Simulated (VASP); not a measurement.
Li2O: single point with r2SCAN

The system is Li2O.

```xyz
3
Lattice="0.0000 2.2402 2.3788 2.2402 0.0000 2.3788 2.2402 2.2402 0.0000" Properties=species:S:1:pos:R:3 pbc="T T T"
Li    1.1201    1.1201    1.1894
Li    3.3603    3.3603    3.5682
O     0.0000    0.0000    0.0000
```

This cell differs from its parent crystal: strain -0.030 along x and y, +0.030 along z.

```yaml
Program: VASP 6.6.1
Task: single point
Functional: r2SCAN
Potentials_or_basis: VASP PAW PBE potentials, release 64 (Li_sv, O)
Cutoff: 520 eV
k_mesh: 8 × 8 × 8
Occupations: gaussian, width 0.05 eV
Spin: no spin polarisation
Dipole_correction: no
Further_INCAR_settings: ALGO = Normal; EDIFF = 1e-06; NBANDS = 13
```

- Band gap on the k mesh: 5.59 eV, indirect (least direct gap 6.29 eV)

Levels at points of the mesh, in eV from the valence-band top:
| k point | band 3 | band 4 | band 5 | band 6 | band 7 | band 8 | band 9 | band 10 |
| --- | --- | --- | --- | --- | --- | --- | --- | --- |
| (0.00, 0.00, 0.00) | -16.49 | -0.21 | 0.00 | 0.00 | 6.29 | 13.04 | 13.04 | 13.63 |
| (0.50, 0.00, 0.00) | -16.29 | -2.86 | -0.70 | -0.36 | 10.23 | 10.99 | 12.88 | 13.60 |
| (0.50, 0.50, 0.00) | -16.33 | -1.75 | -1.28 | -1.28 | 5.80 | 15.15 | 15.15 | 15.67 |
| (0.50, 0.00, 0.50) | -16.21 | -1.62 | -1.60 | -1.59 | 5.59 | 14.18 | 15.60 | 16.80 |

Run time: 31 s on 1 thread of Intel(R) Xeon(R) Platinum 8488C (Sapphire Rapids) (shared host), peak memory 0.14 GiB.

Caveat: the cell differs from its parent crystal (strain -0.030 along x and y, +0.030 along z). A k mesh can miss the band edges.
